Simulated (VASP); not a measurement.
# YN (zincblende type): single point with PBE

Crystal: YN (zincblende type).

```xyz
2
Lattice="0.0000 2.6655 2.6655 2.6655 0.0000 2.6655 2.6655 2.6655 0.0000" Properties=species:S:1:pos:R:3 pbc="T T T"
Y     0.0000    0.0000    0.0000
N     1.3327    1.3327    1.3327
```

This cell differs from its parent crystal: volume scaled by 1.03.

- Program: VASP 6.6.1
- Task: single point
- Functional: PBE
- Potentials or basis: VASP PAW PBE potentials, release 64 (Y_sv, N)
- Cutoff: 600 eV
- k mesh: 12 × 12 × 12
- Occupations: fermi-dirac, width 0.08 eV
- Spin: no spin polarisation

| Property | Result |
| --- | --- |
| Pressure | -3.3 GPa |
| Band gap on the k mesh | 1.97 eV, indirect (least direct gap 2.19 eV) |

Levels at points of the mesh, in eV from the valence-band top:
| k point | band 6 | band 7 | band 8 | band 9 | band 10 | band 11 |
| --- | --- | --- | --- | --- | --- | --- |
| (0.00, 0.00, 0.00) | -1.45 | -1.45 | -1.45 | 1.97 | 5.34 | 5.34 |
| (0.50, 0.00, 0.00) | -1.52 | -0.98 | -0.98 | 4.24 | 5.62 | 5.62 |
| (0.50, 0.50, 0.00) | -2.48 | -0.03 | -0.03 | 2.27 | 5.05 | 6.80 |

Wall time 41 s on 1 thread of Intel(R) Xeon(R) Platinum 8488C (Sapphire Rapids), on a shared host, peak memory 0.23 GiB.

 A k mesh can miss the band edges.
